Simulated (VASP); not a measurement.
# LaAgS2 (P1) in VASP: a series of runs

Runs on LaAgS2. Level: PBEsol. Tasks: single point.

Everything below comes from runs of VASP 6.6.1. Logs are shortened: lines on timing, memory, paths and dates and some standing lists are left out, and cuts for length are marked.

## (1) The cell of the first run

The typed cell holds 16 atoms: a = 8.062 Å, b = 8.062 Å, c = 5.470 Å, α = 90.00°, β = 90.00°, γ = 90.00°.

## (2) Single point, PBEsol

File INCAR:

```
SYSTEM = LaAgS2
PREC = Accurate
ENCUT = 520
EDIFF = 1E-6
ISMEAR = -1
SIGMA = 0.02
LREAL = Auto
LASPH = .True.
NELM = 100
ALGO = Normal
ISIF = 2
LWAVE = .False.
LCHARG = .True.
GGA = PS
LELF = .True.
LVHAR = .True.
NBANDS = 82
```

File KPOINTS:

```
Automatic mesh
0
Gamma
  2 2 2
  0 0 0
```

File POSCAR:

```
LaAgS2
1.0
    8.0617610000      0.0000000000      0.0000000000
    0.0000000000      8.0617610000      0.0000000000
    0.0000000000      0.0000000000      5.4703530000
Ag S La
4 8 4
Direct
    0.0054259857      0.0028698444      0.0015233021
   -0.0002456039      0.5020229451      0.0020830466
    0.5036712202      0.0020654296      0.0013132608
    0.5004901535      0.4930314853      0.0014264162
    0.0005222184     -0.0038783090      0.4987594036
    0.2463879790      0.2533692080     -0.0071452427
   -0.0023931496      0.5056298494      0.4947532636
    0.2453141441      0.7525916484     -0.0006016065
    0.4950143027     -0.0027846273      0.5073670748
    0.7560834413      0.2395892163      0.0015768635
    0.5003945168      0.5040852737      0.4886805294
    0.7480246562      0.7504633293     -0.0078640263
    0.2527646255      0.2498437996      0.5011976375
    0.2492328909      0.7512567043      0.5008802905
    0.7540399672      0.2499768971      0.4983400523
    0.7440151103      0.7456977452      0.4974847144
```

Potentials or basis: VASP PAW PBE potentials, release 64 (Ag, S, La).

Command:

```sh
cat potpaw_PBE.64/Ag/POTCAR potpaw_PBE.64/S/POTCAR potpaw_PBE.64/La/POTCAR > POTCAR
mpirun -np 1 vasp_std > vasp.out
```

OUTCAR:

```text
SYSTEM = LaAgS2
   PREC = Accurate
   ENCUT = 520
   EDIFF = 1E-6
   ISMEAR = -1
   LREAL = Auto
   LASPH = .True.
   NELM = 100
   ISIF = 2
   GGA = PS

 ion  position               nearest neighbor table
   1  0.005  0.003  0.002-   5 2.72   5 2.75  10 2.77   8 2.79   6 2.80  12 2.91
   2  1.000  0.502  0.002-   7 2.70   7 2.78   6 2.82   8 2.83  12 2.85  10 2.89
   3  0.504  0.002  0.001-   9 2.70   9 2.77  10 2.79  12 2.83   8 2.90   6 2.90
   4  0.500  0.493  0.001-  11 2.67  11 2.81   6 2.82  12 2.88  10 2.90   8 2.93
   5  0.001  0.996  0.499-   1 2.72   1 2.75  14 2.81  15 2.85  13 2.88  16 2.89
   6  0.246  0.253  0.993-  13 2.69  13 2.78   1 2.80   4 2.82   2 2.82   3 2.90
[... 8 lines left out ...]
  15  0.754  0.250  0.498-  10 2.72  10 2.75   7 2.85   5 2.85  11 2.89   9 2.92
  16  0.744  0.746  0.497-  12 2.71  12 2.76  11 2.77   7 2.82   9 2.85   5 2.89

  LATTYP: Found a simple tetragonal cell.
 ALAT       =     8.0617610000
 C/A-ratio  =     0.6785555910

  Lattice vectors:

 A1 = (   8.0617610000,   0.0000000000,   0.0000000000)
 A2 = (   0.0000000000,   8.0617610000,   0.0000000000)
 A3 = (   0.0000000000,   0.0000000000,   5.4703530000)

Analysis of symmetry for initial positions (statically):
=====================================================================
 Subroutine PRICEL returns:
 Original cell was already a primitive cell.

 Routine SETGRP: Setting up the symmetry group for a
 simple tetragonal supercell.

 Subroutine GETGRP returns: Found  1 space group operations
 (whereof  1 operations were pure point group operations)
 out of a pool of 16 trial point group operations.

The static configuration has the point symmetry C_1 .

Analysis of symmetry for dynamics (positions and initial velocities):
=====================================================================
 Subroutine PRICEL returns:
 Original cell was already a primitive cell.

 Routine SETGRP: Setting up the symmetry group for a
 simple tetragonal supercell.

 Subroutine GETGRP returns: Found  1 space group operations
 (whereof  1 operations were pure point group operations)
 out of a pool of 16 trial point group operations.

The dynamic configuration has the point symmetry C_1 .

 Subroutine INISYM returns: Found  1 space group operations
 (whereof  1 operations are pure point group operations),
 and found     1 'primitive' translations

----------------------------------------------------------------------------------------

                                     Primitive cell

  volume of cell :     355.5291

  direct lattice vectors                    reciprocal lattice vectors
     8.061761000  0.000000000  0.000000000     0.124042377  0.000000000  0.000000000
     0.000000000  8.061761000  0.000000000     0.000000000  0.124042377  0.000000000
     0.000000000  0.000000000  5.470353000     0.000000000  0.000000000  0.182803559

  length of vectors
     8.061761000  8.061761000  5.470353000     0.124042377  0.124042377  0.182803559

  position of ions in fractional coordinates (direct lattice)
     0.005425986  0.002869844  0.001523302
     0.999754396  0.502022945  0.002083047
     0.503671220  0.002065430  0.001313261
     0.500490154  0.493031485  0.001426416
     0.000522218  0.996121691  0.498759404
     0.246387979  0.253369208  0.992854757
[... 8 lines left out ...]
     0.754039967  0.249976897  0.498340052
     0.744015110  0.745697745  0.497484714

  ion indices of the primitive-cell ions
   primitive index   ion index
                 1           1
                 2           2
                 3           3
                 4           4
                 5           5
                 6           6
[... 8 lines left out ...]
                15          15
                16          16

----------------------------------------------------------------------------------------

 KPOINTS: Automatic mesh

Automatic generation of k-mesh.
 Grid dimensions read from file:
 generate k-points for:    2    2    2

 Generating k-lattice:

  Cartesian coordinates                     Fractional coordinates (reciprocal lattice)
     0.062021189  0.000000000  0.000000000     0.500000000  0.000000000  0.000000000
     0.000000000  0.062021189  0.000000000     0.000000000  0.500000000  0.000000000
     0.000000000  0.000000000  0.091401780     0.000000000  0.000000000  0.500000000

  Length of vectors
     0.062021189  0.062021189  0.091401780

  Shift w.r.t. Gamma in fractional coordinates (k-lattice)
     0.000000000  0.000000000  0.000000000

 Subroutine IBZKPT returns following result:
 ===========================================

 Found      8 irreducible k-points:

 Following reciprocal coordinates:
            Coordinates               Weight
  0.000000  0.000000  0.000000      1.000000
  0.500000  0.000000  0.000000      1.000000
  0.000000  0.500000  0.000000      1.000000
  0.500000  0.500000  0.000000      1.000000
  0.000000  0.000000  0.500000      1.000000
  0.500000  0.000000  0.500000      1.000000
  0.000000  0.500000  0.500000      1.000000
  0.500000  0.500000  0.500000      1.000000
   k-points           NKPTS =      8   k-points in BZ     NKDIM =      8   number of bands    NBANDS=     82
   number of dos      NEDOS =    301   number of ions     NIONS =     16
   total plane-waves  NPLWV = 151200
   dimension x,y,z NGX =    60 NGY =   60 NGZ =   42
   dimension x,y,z NGXF=   120 NGYF=  120 NGZF=   84
   ions per type =               4   8   4
   NGX,Y,Z   is equivalent  to a cutoff of  12.37, 12.37, 12.76 a.u.
   NGXF,Y,Z  is equivalent  to a cutoff of  24.75, 24.75, 25.53 a.u.
 SYSTEM =  LaAgS2
   PREC   = accura    normal or accurate (medium, high low for compatibility)
   ISTART =      0    job   : 0-new  1-cont  2-samecut
   ICHARG =      2    charge: 1-file 2-atom 10-const
   ISPIN  =      1    spin polarized calculation?
   LNONCOLLINEAR =      F non collinear calculations
   LSORBIT =      F    spin-orbit coupling
   LASPH  =      T    aspherical Exc in radial PAW
   ENCUT  =  520.0 eV  38.22 Ry    6.18 a.u.  14.99 14.99 10.17*2*pi/ulx,y,z
   NELM   =    100;   NELMIN=  2; NELMDL= -5     # of ELM steps
   EDIFF  = 0.1E-05   stopping-criterion for ELM
   LREAL  =      T    real-space projection
   EDIFFG = 0.1E-04   stopping-criterion for IOM
   NSW    =      0    number of steps for IOM
   IBRION =     -1    ionic relax: 0-MD 1-quasi-New 2-CG
   NFREE  =      0    steps in history (QN), initial steepest desc. (CG)
   ISIF   =      2    stress and relaxation
   ISYM   =      2    0-nonsym 1-usesym 2-fastsym
   POTIM  = 0.5000    time-step for ionic-motion
   TEBEG  =    0.0;   TEEND  =   0.0 temperature during run
   PSTRESS=    0.0 pullay stress
   NELECT =     136.0000    total number of electrons
   NUPDOWN=      -1.0000    fix difference up-down
   EMIN   =  10.00;   EMAX   =-10.00  energy-range for DOS
   EFERMI =   0.00;   METHOD = LEGACY
   ISMEAR =    -1;   SIGMA  =   0.02  broadening in eV -4-tet -1-fermi 0-gaus
   EFERMI_NEDOS =   21; number of points for ismear=-14 and -15
   IALGO  =     38    algorithm
   IMIX   =      4    mixing-type and parameters
     AMIX     =   0.40;   BMIX     =  1.00
     AMIX_MAG =   1.60;   BMIX_MAG =  1.00
  volume/ion in A,a.u.               =      22.22       149.95
  Fermi-wavevector in a.u.,A,eV,Ry     =   1.188400  2.245751 19.215442  1.412295
  Thomas-Fermi vector in A             =   2.324531
   LORBIT       =      0    0 simple, 1 ext, 2 COOP (PROOUT), +10 PAW based schemes
   GGA     = PS    functional components
   LHFCALC =     F    Hartree Fock is set to
   AEXX    =    0.0000 exact exchange contribution
   IVDW    =     0    specifies the selected vdW correction
   LEPSILON=     F    determine dielectric tensor
   LRPA    =     F    only Hartree local field effects (RPA)
 non-spin polarized calculation
  energy-cutoff  :      520.00
  volume of cell :      355.53
 maximum number of plane-waves:      9652
 NGX is ok and might be reduce to    60
   NGX = 29   NGY = 29   NGZ = 21

 number of electron     136.0000011 magnetization

 Free energy of the ion-electron system (eV)
  ---------------------------------------------------
  ext. energy  EPLUGINS =         0.00000000
  ---------------------------------------------------
  free energy    TOTEN  =       -89.50926034 eV

  energy without entropy =      -89.49972986  energy(sigma->0) =      -89.50449510

 E-fermi :   7.0008     XC(G=0): -10.4319

 val. band max:        6.9579070282   @ k =   0.5000   0.5000   0.5000
 cond. band min:       7.0347473725   @ k =   0.0000   0.0000   0.5000
 fundamental gap:      0.0768403443
 Fermi energy:         7.0008209338

 k-point     1 :       0.0000    0.0000    0.0000
  band No.  band energies     occupation
      1     -25.3211      2.00000
      2     -25.2740      2.00000
      3     -25.1609      2.00000
      4     -25.1210      2.00000
      5     -10.0083      2.00000
      6     -10.0053      2.00000
[... 72 lines left out ...]
     79       9.6141      0.00000
     80       9.6278      0.00000

 k-point     2 :       0.5000    0.0000    0.0000
  band No.  band energies     occupation
      1     -25.3127      2.00000
      2     -25.2826      2.00000
      3     -25.1484      2.00000
      4     -25.1336      2.00000
      5      -9.7796      2.00000
      6      -9.7564      2.00000
[... 72 lines left out ...]
     79       9.3891      0.00000
     80       9.4433      0.00000
[... 413 lines left out ...]
     79       9.5539      0.00000
     80       9.5771      0.00000

 k-point     8 :       0.5000    0.5000    0.5000
  band No.  band energies     occupation
      1     -25.3086      2.00000
      2     -25.2781      2.00000
      3     -25.1484      2.00000
      4     -25.1338      2.00000
      5      -9.5963      2.00000
      6      -9.5797      2.00000
[... 72 lines left out ...]
     79       9.5050      0.00000
     80       9.5111      0.00000
 [bands above 80 left out]

------------------------ aborting loop because EDIFF is reached ----------------------------------------

  FORCE on cell =-STRESS in cart. coord.  units (eV):
  Direction    XX          YY          ZZ          XY          YZ          ZX
  --------------------------------------------------------------------------------------
  -------------------------------------------------------------------------------------
  Total        4.5972083      4.5689677      5.5272730      0.1112747      0.0762814      0.0004964
  in kB       20.7171290     20.5898641     24.9084274      0.5014549      0.3437590      0.0022371
  external PRESSURE =      22.0718069 kB  Pullay stress =       0.0000000 kB

 VOLUME and BASIS-vectors are now :
 -----------------------------------------------------------------------------
  energy-cutoff  :      520.00
  volume of cell :      355.53
      direct lattice vectors                 reciprocal lattice vectors
     8.061761000  0.000000000  0.000000000     0.124042377  0.000000000  0.000000000
     0.000000000  8.061761000  0.000000000     0.000000000  0.124042377  0.000000000
     0.000000000  0.000000000  5.470353000     0.000000000  0.000000000  0.182803559

 POSITION                                       TOTAL-FORCE (eV/Angst)
 -----------------------------------------------------------------------------------
      0.04374      0.02314      0.00833         0.013976     -0.051552     -0.026646
      8.05978      4.04719      0.01140         0.011384      0.044972     -0.038603
      4.06048      0.01665      0.00718         0.009428     -0.046959      0.025589
      4.03483      3.97470      0.00780         0.011430      0.048428     -0.076085
      0.00421      8.03049      2.72839        -0.076628      0.226062     -0.013066
      1.98632      2.04260      5.43127         0.032561      0.147001      0.366205
[... 8 lines left out ...]
      6.07889      2.01525      2.72610        -0.206713      0.026510      0.116434
      5.99807      6.01164      2.72142         0.238440      0.362125     -0.208906
 -----------------------------------------------------------------------------------
    total drift:                                0.000068     -0.003792      0.002943

  FREE ENERGIE OF THE ION-ELECTRON SYSTEM (eV)
  ---------------------------------------------------
  free  energy   TOTEN  =       -89.5092603367 eV

  energy  without entropy=      -89.4997298626  energy(sigma->0) =      -89.50449510
```

Run time: 4.7 min. Hardware: 1 thread of Intel Xeon 6975P-C (Granite Rapids), shared host; peak memory 0.46 GiB.

What came out:

- Free energy: -89.5093 eV
- Pressure: 2.2 GPa
- Largest force: 0.536 eV/Å
- Band gap on the k mesh: zero (bands 68 and 69 overlap by 0.08 eV)

Forces on the atoms (eV/Å):
```
Ag   0.014 -0.052 -0.027
Ag   0.011  0.045 -0.039
Ag   0.009 -0.047  0.026
Ag   0.011  0.048 -0.076
S   -0.077  0.226 -0.013
S    0.033  0.147  0.366
S    0.130 -0.420  0.054
S   -0.041  0.031  0.051
S    0.341  0.287 -0.126
S   -0.068 -0.071 -0.145
S   -0.103 -0.514  0.111
S   -0.025 -0.046  0.263
La  -0.133  0.060 -0.311
La  -0.135 -0.084 -0.042
La  -0.207  0.027  0.116
La   0.238  0.362 -0.209
```

Levels at points of the mesh, in eV from the Fermi level:
| k point | band 65 | band 66 | band 67 | band 68 | band 69 | band 70 | band 71 | band 72 |
| --- | --- | --- | --- | --- | --- | --- | --- | --- |
| (0.00, 0.00, 0.00) | -1.10 | -1.09 | -0.45 | -0.06 | -0.04 | 0.63 | 0.91 | 1.08 |
| (0.50, 0.00, 0.00) | -1.15 | -1.14 | -0.94 | -0.84 | 0.79 | 0.85 | 1.64 | 1.66 |
| (0.00, 0.50, 0.00) | -1.18 | -1.12 | -0.94 | -0.84 | 0.78 | 0.87 | 1.65 | 1.67 |
| (0.50, 0.50, 0.00) | -1.27 | -1.25 | -1.16 | -1.15 | 1.58 | 1.61 | 1.62 | 1.63 |
| (0.00, 0.00, 0.50) | -0.50 | -0.30 | -0.29 | 0.03 | 0.04 | 1.85 | 1.87 | 2.18 |
| (0.50, 0.00, 0.50) | -0.94 | -0.84 | -0.60 | -0.54 | 0.76 | 0.82 | 2.24 | 2.28 |
| (0.00, 0.50, 0.50) | -0.94 | -0.84 | -0.60 | -0.53 | 0.75 | 0.83 | 2.17 | 2.33 |
| (0.50, 0.50, 0.50) | -0.11 | -0.09 | -0.07 | -0.04 | 1.61 | 1.64 | 1.66 | 1.73 |

Caveat: the k points lie up to 0.57 Å⁻¹ apart; the atoms stand as in a frame of molecular dynamics; semilocal functionals underestimate gaps, and a narrow one can read as zero; the PAW data sets were made with another functional, which shifts forces and pressure a little; spin-orbit coupling is left out, which moves the levels of the heavy elements.

(Part 1 of 2 ends here.)

The gap in the log of VASP goes by the Fermi energy; the results here count the filled bands.